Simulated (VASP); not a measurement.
# Al12H2C in VASP: notebook

Al12H2C is run at these levels: PBEsol; tasks: single point.

Program: VASP 6.6.1. These are calculated values, not measurements. Logs are shortened: lines on timing, memory, paths and dates and some standing lists are left out, and cuts for length are marked.

### Step 1. The cell of the first run

The cell holds a slab with vacuum, 15 atoms: a = 5.728 Å, b = 5.728 Å, c = 15.677 Å, α = 90.00°, β = 90.00°, γ = 60.00°.

### Step 2. Single point, PBEsol

The input, INCAR:

```
  PREC = Accurate
  ENCUT = 520
  EDIFF = 1E-6
  ISMEAR = 0
  SIGMA = 0.1
  LREAL = F
  LASPH = T
  NELM = 120
  ALGO = Normal
  ISIF = 2
  LWAVE = F
  LCHARG = F
  GGA = PS
  NBANDS = 34
  GGA_COMPAT = F
  NELMDL = -8
```

The input, KPOINTS:

```
regular mesh
0
Gamma
  3 3 1
```

The input, POSCAR:

```
Al12H2C
1.0
    5.7275650000      0.0000000000      0.0000000000
    2.8637820000      4.9602170000      0.0000000000
    0.0000000000      0.0000000000     15.6765370000
Al C H
12 1 2
Direct
    0.1666666208      0.1666667003      0.0637895984
    0.6666667081      0.1666667003      0.0637895984
    0.1666666712      0.6666665995      0.0637895984
    0.6666667585      0.6666665995      0.0637895984
   -0.1730878464      0.3359689707      0.2121132365
    0.3265012456      0.3370050141      0.2088250741
   -0.1730548533      0.8379349129      0.2121875514
    0.3268179814      0.8367916162      0.2112444222
   -0.0036983892      0.0023216726      0.3528181001
    0.4920350461      0.0019894291      0.3589354588
    0.0441511739      0.4781181952      0.3644324636
    0.4928681687      0.5062677701      0.3587663525
    0.7087634219      0.6475882003      0.4358408365
    0.6977882768      0.8047188258      0.4802484120
    0.6915243746      0.5054393790      0.4804499233
```

Potentials or basis: VASP PAW PBE potentials, release 64 (Al, C, H).

On the command line:

```bash
$ cat potpaw_PBE.64/Al/POTCAR potpaw_PBE.64/C/POTCAR potpaw_PBE.64/H/POTCAR > POTCAR
$ mpirun -np 1 vasp_std > vasp.out
```

OUTCAR:

```text
PREC = Accurate
   ENCUT = 520
   EDIFF = 1E-6
   ISMEAR = 0
   LREAL = F
   LASPH = T
   NELM = 120
   ISIF = 2
   GGA = PS
   NELMDL = -8

 ion  position               nearest neighbor table
   1  0.167  0.167  0.064-   6 2.80   8 2.83   2 2.86   4 2.86   3 2.86   3 2.86   2 2.86   4 2.86
                             5 2.87
   2  0.667  0.167  0.064-   6 2.83   7 2.84   5 2.84   1 2.86   4 2.86   3 2.86   3 2.86   4 2.86
                             1 2.86
   3  0.167  0.667  0.064-   6 2.80   8 2.83   4 2.86   1 2.86   2 2.86   2 2.86   1 2.86   4 2.86
                             7 2.87
   4  0.667  0.667  0.064-   5 2.85   7 2.85   8 2.86   3 2.86   1 2.86   2 2.86   2 2.86   3 2.86
                             1 2.86
   5  0.827  0.336  0.212-   9 2.76  12 2.83   2 2.84   4 2.85   7 2.85   8 2.86   6 2.86   6 2.86
                             8 2.87   1 2.87   7 2.88  11 2.99
   6  0.327  0.337  0.209-   3 2.80   1 2.80  11 2.81   2 2.83   7 2.86   5 2.86   8 2.86   8 2.86
                             5 2.86   7 2.87  12 2.88  10 2.88
   7  0.827  0.838  0.212-   9 2.76  10 2.84   2 2.84   4 2.85   5 2.85   8 2.86   6 2.86   6 2.87
                             8 2.87   3 2.87   5 2.88  11 2.99
   8  0.327  0.837  0.211-   9 2.76   1 2.83   3 2.83  12 2.83  10 2.84   7 2.86   4 2.86   5 2.86
                             6 2.86   6 2.86   5 2.87   7 2.87
   9  0.996  0.002  0.353-   7 2.76   5 2.76   8 2.76  10 2.84  12 2.84  11 2.88  11 2.88  12 2.89
                            10 2.89
  10  0.492  0.002  0.359-  13 2.14  11 2.65   8 2.84  12 2.84   7 2.84   9 2.84   6 2.88  12 2.89
                             9 2.89  11 3.09
  11  0.044  0.478  0.364-  13 2.01  10 2.65  12 2.66   6 2.81   9 2.88   9 2.88   5 2.99   7 2.99
                            12 3.08  10 3.09
  12  0.493  0.506  0.359-  13 2.16  11 2.66   5 2.83   8 2.83  10 2.84   9 2.84   6 2.88   9 2.89
                            10 2.89  11 3.08
  13  0.709  0.648  0.436-  14 1.11  15 1.11  11 2.01  10 2.14  12 2.16
  14  0.698  0.805  0.480-  13 1.11
  15  0.692  0.505  0.480-  13 1.11

  LATTYP: Found a hexagonal cell.
 ALAT       =     5.7275649303
 C/A-ratio  =     2.7370334847

  Lattice vectors:

 A1 = (  -2.8637820000,  -4.9602170000,   0.0000000000)
 A2 = (   5.7275650000,   0.0000000000,   0.0000000000)
 A3 = (   0.0000000000,   0.0000000000,  15.6765370000)

Analysis of symmetry for initial positions (statically):
=====================================================================
 Subroutine PRICEL returns:
 Original cell was already a primitive cell.

 Routine SETGRP: Setting up the symmetry group for a
 hexagonal supercell.

 Subroutine GETGRP returns: Found  1 space group operations
 (whereof  1 operations were pure point group operations)
 out of a pool of 24 trial point group operations.

The static configuration has the point symmetry C_1 .

Analysis of symmetry for dynamics (positions and initial velocities):
=====================================================================
 Subroutine PRICEL returns:
 Original cell was already a primitive cell.

 Routine SETGRP: Setting up the symmetry group for a
 hexagonal supercell.

 Subroutine GETGRP returns: Found  1 space group operations
 (whereof  1 operations were pure point group operations)
 out of a pool of 24 trial point group operations.

The dynamic configuration has the point symmetry C_1 .

 Subroutine INISYM returns: Found  1 space group operations
 (whereof  1 operations are pure point group operations),
 and found     1 'primitive' translations

----------------------------------------------------------------------------------------

                                     Primitive cell

  volume of cell :     445.3699

  direct lattice vectors                    reciprocal lattice vectors
     5.727565000  0.000000000  0.000000000     0.174594265 -0.100802024  0.000000000
     2.863782000  4.960217000  0.000000000     0.000000000  0.201604083  0.000000000
     0.000000000  0.000000000 15.676537000     0.000000000  0.000000000  0.063789598

[... 43 lines left out ...]
 Grid dimensions read from file:
 generate k-points for:    3    3    1

 Generating k-lattice:

  Cartesian coordinates                     Fractional coordinates (reciprocal lattice)
     0.058198088 -0.033600675  0.000000000     0.333333333  0.000000000  0.000000000
     0.000000000  0.067201361  0.000000000     0.000000000  0.333333333  0.000000000
     0.000000000  0.000000000  0.063789598     0.000000000  0.000000000  1.000000000

  Length of vectors
     0.067201360  0.067201361  0.063789598

  Shift w.r.t. Gamma in fractional coordinates (k-lattice)
     0.000000000  0.000000000  0.000000000

 Subroutine IBZKPT returns following result:
 ===========================================

 Found      5 irreducible k-points:

 Following reciprocal coordinates:
            Coordinates               Weight
  0.000000  0.000000  0.000000      1.000000
  0.333333  0.000000  0.000000      2.000000
  0.333333  0.333333  0.000000      2.000000
  0.000000  0.333333  0.000000      2.000000
 -0.333333  0.333333  0.000000      2.000000
   k-points           NKPTS =      5   k-points in BZ     NKDIM =      5   number of bands    NBANDS=     34
   number of dos      NEDOS =    301   number of ions     NIONS =     15
   total plane-waves  NPLWV = 276480
   dimension x,y,z NGX =    48 NGY =   48 NGZ =  120
   dimension x,y,z NGXF=    96 NGYF=   96 NGZF=  240
   ions per type =              12   1   2
   NGX,Y,Z   is equivalent  to a cutoff of  13.93, 13.93, 12.73 a.u.
   NGXF,Y,Z  is equivalent  to a cutoff of  27.86, 27.86, 25.45 a.u.
 SYSTEM =  unknown system
   PREC   = accura    normal or accurate (medium, high low for compatibility)
   ISTART =      0    job   : 0-new  1-cont  2-samecut
   ICHARG =      2    charge: 1-file 2-atom 10-const
   ISPIN  =      1    spin polarized calculation?
   LNONCOLLINEAR =      F non collinear calculations
   LSORBIT =      F    spin-orbit coupling
   LASPH  =      T    aspherical Exc in radial PAW
   ENCUT  =  520.0 eV  38.22 Ry    6.18 a.u.  10.65 10.65 29.15*2*pi/ulx,y,z
   NELM   =    120;   NELMIN=  2; NELMDL= -8     # of ELM steps
   EDIFF  = 0.1E-05   stopping-criterion for ELM
   LREAL  =      F    real-space projection
   EDIFFG = 0.1E-04   stopping-criterion for IOM
   NSW    =      0    number of steps for IOM
   IBRION =     -1    ionic relax: 0-MD 1-quasi-New 2-CG
   NFREE  =      0    steps in history (QN), initial steepest desc. (CG)
   ISIF   =      2    stress and relaxation
   ISYM   =      2    0-nonsym 1-usesym 2-fastsym
   POTIM  = 0.5000    time-step for ionic-motion
   TEBEG  =    0.0;   TEEND  =   0.0 temperature during run
   PSTRESS=    0.0 pullay stress
   NELECT =      42.0000    total number of electrons
   NUPDOWN=      -1.0000    fix difference up-down
   EMIN   =  10.00;   EMAX   =-10.00  energy-range for DOS
   EFERMI =   0.00;   METHOD = LEGACY
   ISMEAR =     0;   SIGMA  =   0.10  broadening in eV -4-tet -1-fermi 0-gaus
   EFERMI_NEDOS =   21; number of points for ismear=-14 and -15
   IALGO  =     38    algorithm
   IMIX   =      4    mixing-type and parameters
     AMIX     =   0.40;   BMIX     =  1.00
     AMIX_MAG =   1.60;   BMIX_MAG =  1.00
  volume/ion in A,a.u.               =      29.69       200.37
  Fermi-wavevector in a.u.,A,eV,Ry     =   0.745162  1.408153  7.554868  0.555267
  Thomas-Fermi vector in A             =   1.840685
   LORBIT       =      0    0 simple, 1 ext, 2 COOP (PROOUT), +10 PAW based schemes
   GGA     = PS    functional components
   LHFCALC =     F    Hartree Fock is set to
   AEXX    =    0.0000 exact exchange contribution
   IVDW    =     0    specifies the selected vdW correction
   LEPSILON=     F    determine dielectric tensor
   LRPA    =     F    only Hartree local field effects (RPA)
 non-spin polarized calculation
 Gauss-broadening in eV      SIGMA  =   0.10
  energy-cutoff  :      520.00
  volume of cell :      445.37
 maximum number of plane-waves:     12018
 NGX is ok and might be reduce to    42

 number of electron      42.0000000 magnetization

 Free energy of the ion-electron system (eV)
  ---------------------------------------------------
  ext. energy  EPLUGINS =         0.00000000
  ---------------------------------------------------
  free energy    TOTEN  =       -62.19691894 eV

  energy without entropy =      -62.16985498  energy(sigma->0) =      -62.18338696

 E-fermi :   1.6479     XC(G=0):  -5.9302

 val. band max:        1.6427416188   @ k =   0.0000   0.3333   0.0000
 cond. band min:       1.6481282141   @ k =   0.3333   0.3333   0.0000
 fundamental gap:      0.0053865953
 Fermi energy:         1.6478775073

 k-point     1 :       0.0000    0.0000    0.0000
  band No.  band energies     occupation
      1     -11.7255      2.00000
      2      -8.7372      2.00000
      3      -6.9493      2.00000
      4      -5.6434      2.00000
      5      -4.4604      2.00000
      6      -3.6230      2.00000
[... 169 lines left out ...]
     32       5.0289      0.00000
     33       5.2713      0.00000
 [bands above 33 left out]

------------------------ aborting loop because EDIFF is reached ----------------------------------------

  FORCE on cell =-STRESS in cart. coord.  units (eV):
  Direction    XX          YY          ZZ          XY          YZ          ZX
  --------------------------------------------------------------------------------------
  -------------------------------------------------------------------------------------
  Total       -5.0608474     -4.0697764      0.0395904      0.8568330     -0.0108626     -0.0178368
  in kB      -18.2059351    -14.6406478      0.1424228      3.0823783     -0.0390771     -0.0641662
  external PRESSURE =     -10.9013867 kB  Pullay stress =       0.0000000 kB

 VOLUME and BASIS-vectors are now :
 -----------------------------------------------------------------------------
  energy-cutoff  :      520.00
  volume of cell :      445.37
      direct lattice vectors                 reciprocal lattice vectors
     5.727565000  0.000000000  0.000000000     0.174594265 -0.100802024  0.000000000
     2.863782000  4.960217000  0.000000000     0.000000000  0.201604083  0.000000000
     0.000000000  0.000000000 15.676537000     0.000000000  0.000000000  0.063789598

 POSITION                                       TOTAL-FORCE (eV/Angst)
 -----------------------------------------------------------------------------------
      1.43189      0.82670      1.00000         0.008278      0.072439     -0.088599
      4.29567      0.82670      1.00000         0.002149     -0.006890      0.040879
      2.86378      3.30681      1.00000        -0.063767     -0.036733     -0.083655
      5.72757      3.30681      1.00000         0.054184     -0.025898      0.119217
      5.69833      1.66648      3.32520         0.000871      0.001417      0.000621
      2.83517      1.67162      3.27365        -0.000613      0.000886      0.000214
      7.13604      4.15634      3.32637        -0.001372     -0.002293     -0.000129
      4.26826      4.15067      3.31158         0.001627     -0.000707     -0.000552
      5.71303      0.01152      5.53097         0.000695      0.000006      0.003136
      2.82386      0.00987      5.62687         0.001793     -0.004166      0.004222
      1.62210      2.37157      5.71304         0.000033     -0.000315     -0.001191
      4.27277      2.51120      5.62421         0.004387      0.001548      0.005319
      5.91404      3.21218      6.83247        -0.003884     -0.000120     -0.040676
      6.30117      3.99158      7.52863         0.011465      0.025207      0.020657
      5.40822      2.50709      7.53179        -0.015845     -0.024384      0.020537
 -----------------------------------------------------------------------------------
    total drift:                                0.000076     -0.000024      0.000024

  FREE ENERGIE OF THE ION-ELECTRON SYSTEM (eV)
  ---------------------------------------------------
  free  energy   TOTEN  =       -62.1969189440 eV

  energy  without entropy=      -62.1698549771  energy(sigma->0) =      -62.18338696
```

Run time: 4 min. Hardware: 1 thread of Intel Xeon (Emerald Rapids), shared host; peak memory 0.62 GiB.

Results:

| Property | Result |
| --- | --- |
| Free energy | -62.1969 eV |
| Largest force | 0.133 eV/Å |
| Band gap on the k mesh | zero (bands 21 and 22 overlap by 0.27 eV) |

Forces in eV/Å, atoms in the order of the input:
```
Al   0.008  0.072 -0.089
Al   0.002 -0.007  0.041
Al  -0.064 -0.037 -0.084
Al   0.054 -0.026  0.119
Al   0.001  0.001  0.001
Al  -0.001  0.001  0.000
Al  -0.001 -0.002  0.000
Al   0.002 -0.001 -0.001
Al   0.001  0.000  0.003
Al   0.002 -0.004  0.004
Al   0.000  0.000 -0.001
Al   0.004  0.002  0.005
C   -0.004  0.000 -0.041
H    0.011  0.025  0.021
H   -0.016 -0.024  0.021
```

Caveat: the k points lie up to 0.42 Å⁻¹ apart; there is no dipole correction, which matters where the two faces differ; the PAW data sets were made with another functional, which shifts forces and pressure a little.

### Step 3. Single point, PBEsol

INCAR is that of step 2.

The input, KPOINTS:

```
Automatic mesh
0
Gamma
  3 3 1
```

The input, POSCAR:

```
Al12H2C
1.0
    5.7275650000      0.0000000000      0.0000000000
    2.8637820000      4.9602170000      0.0000000000
    0.0000000000      0.0000000000     15.6765370000
Al C H
12 1 2
Direct
    0.1666666208      0.1666667003      0.0637895984
    0.6666667081      0.1666667003      0.0637895984
    0.1666666712      0.6666665995      0.0637895984
    0.6666667585      0.6666665995      0.0637895984
   -0.1574556914      0.3199952744      0.2104536863
    0.3438502930      0.3205240819      0.2124758804
   -0.1575935599      0.8192587139      0.2089957750
    0.3426786871      0.8202913300      0.2096463013
    0.0197713825     -0.0334773660      0.3494826058
    0.5195508745     -0.0279701473      0.3616388620
    0.0468306029      0.4216936477      0.3636430673
    0.5415026068      0.4291477570      0.3652996194
    0.6986184897      0.6263403395      0.4217187763
    1.1867912350      0.6450707701      0.4027774757
    0.6938271365      0.6380593833      0.4920283096
```

Potentials or basis: VASP PAW PBE potentials, release 64 (Al, C, H).

On the command line:

```bash
$ cat potpaw_PBE.64/Al/POTCAR potpaw_PBE.64/C/POTCAR potpaw_PBE.64/H/POTCAR > POTCAR
$ mpirun -np 1 vasp_std > vasp.out
```

OUTCAR:

```text
PREC = Accurate
   ENCUT = 520
   EDIFF = 1E-6
   ISMEAR = 0
   LREAL = F
   LASPH = T
   NELM = 120
   ISIF = 2
   GGA = PS
   NELMDL = -8

 ion  position               nearest neighbor table
   1  0.167  0.167  0.064-   5 2.81   6 2.85   8 2.86   2 2.86   4 2.86   3 2.86   3 2.86   2 2.86
                             4 2.86
   2  0.667  0.167  0.064-   5 2.82   6 2.83   7 2.86   1 2.86   4 2.86   3 2.86   3 2.86   4 2.86
[... 416 lines left out ...]
  energy-cutoff  :      520.00
  volume of cell :      445.37
      direct lattice vectors                 reciprocal lattice vectors
     5.727565000  0.000000000  0.000000000     0.174594265 -0.100802024  0.000000000
     2.863782000  4.960217000  0.000000000     0.000000000  0.201604083  0.000000000
     0.000000000  0.000000000 15.676537000     0.000000000  0.000000000  0.063789598

 POSITION                                       TOTAL-FORCE (eV/Angst)
 -----------------------------------------------------------------------------------
      1.43189      0.82670      1.00000         0.094406     -0.056659      0.003625
      4.29567      0.82670      1.00000        -0.065342     -0.061686     -0.009261
      2.86378      3.30681      1.00000         0.012237     -0.114121      0.033508
      5.72757      3.30681      1.00000         0.016099     -0.021403     -0.012475
      5.74212      1.58725      3.29919         0.000792      0.020967      0.023167
      2.88734      1.58987      3.33089        -0.002842      0.036439     -0.004460
      7.17112      4.06370      3.27633        -0.009377      0.009482      0.015727
      4.31185      4.06882      3.28653         0.030073      0.000486     -0.016642
      2.88115      4.79416      5.47868         0.004425      0.140521     -0.096434
      5.75944      4.82148      5.66925         0.047538      0.006668     -0.000723
      1.47586      2.09169      5.70066        -0.032589      0.030345      0.019094
      4.33048      2.12867      5.72663         0.056409     -0.065363     -0.023752
      5.79509      3.10678      6.61109        -0.115463      0.079786      0.023968
      2.91720      3.19969      6.31416        -0.036791      0.003379      0.021536
      5.80120      3.16491      7.71330         0.000426     -0.008840      0.023121
 -----------------------------------------------------------------------------------
    total drift:                                0.000014     -0.000036     -0.000020

  FREE ENERGIE OF THE ION-ELECTRON SYSTEM (eV)
  ---------------------------------------------------
  free  energy   TOTEN  =       -62.0294547494 eV

  energy  without entropy=      -61.9927261952  energy(sigma->0) =      -62.01109047
```

OSZICAR:

```text
N       E                     dE             d eps       ncg     rms          rms(c)
DAV:   1     0.114473758299E+03    0.11447E+03   -0.13650E+04   340   0.917E+02
DAV:   2    -0.512453205157E+02   -0.16572E+03   -0.15885E+03   436   0.156E+02
DAV:   3    -0.670848542653E+02   -0.15840E+02   -0.15490E+02   520   0.440E+01
[... 16 lines left out ...]
DAV:  20    -0.620293883107E+02   -0.28260E-03   -0.38505E-05   448   0.321E-02    0.662E-03
DAV:  21    -0.620294354244E+02   -0.47114E-04   -0.91032E-06   416   0.125E-02    0.253E-03
DAV:  22    -0.620294516053E+02   -0.16181E-04   -0.20688E-06   344   0.593E-03    0.110E-03
DAV:  23    -0.620294541773E+02   -0.25720E-05   -0.46162E-07   360   0.329E-03    0.587E-04
DAV:  24    -0.620294547494E+02   -0.57213E-06   -0.20352E-07   288   0.196E-03
   1 F= -.62029455E+02 E0= -.62011090E+02  d E =-.367286E-01
```

Wall time 4.3 min (1 thread of Intel Xeon 8481C, shared host); peak memory 0.62 GiB.

What came out:

| Quantity | Value |
| --- | --- |
| Free energy | -62.0295 eV |
| Largest force | 0.170 eV/Å |
| Band gap on the k mesh | zero (bands 21 and 22 overlap by 0.59 eV) |

Forces on the atoms (eV/Å):
```
Al   0.094 -0.057  0.004
Al  -0.065 -0.062 -0.009
Al   0.012 -0.114  0.034
Al   0.016 -0.021 -0.012
Al   0.001  0.021  0.023
Al  -0.003  0.036 -0.004
Al  -0.009  0.009  0.016
Al   0.030  0.000 -0.017
Al   0.004  0.141 -0.096
Al   0.048  0.007 -0.001
Al  -0.033  0.030  0.019
Al   0.056 -0.065 -0.024
C   -0.115  0.080  0.024
H   -0.037  0.003  0.022
H    0.000 -0.009  0.023
```

Caveat: the k points lie up to 0.42 Å⁻¹ apart, too coarse for converged energies and pressures of a metal; there is no dipole correction, which matters where the two faces differ; the PAW data sets were made with another functional, which shifts forces and pressure a little.

(Continued in part 2 of 2.)

The gap in the log of VASP goes by the Fermi energy; the results here count the filled bands.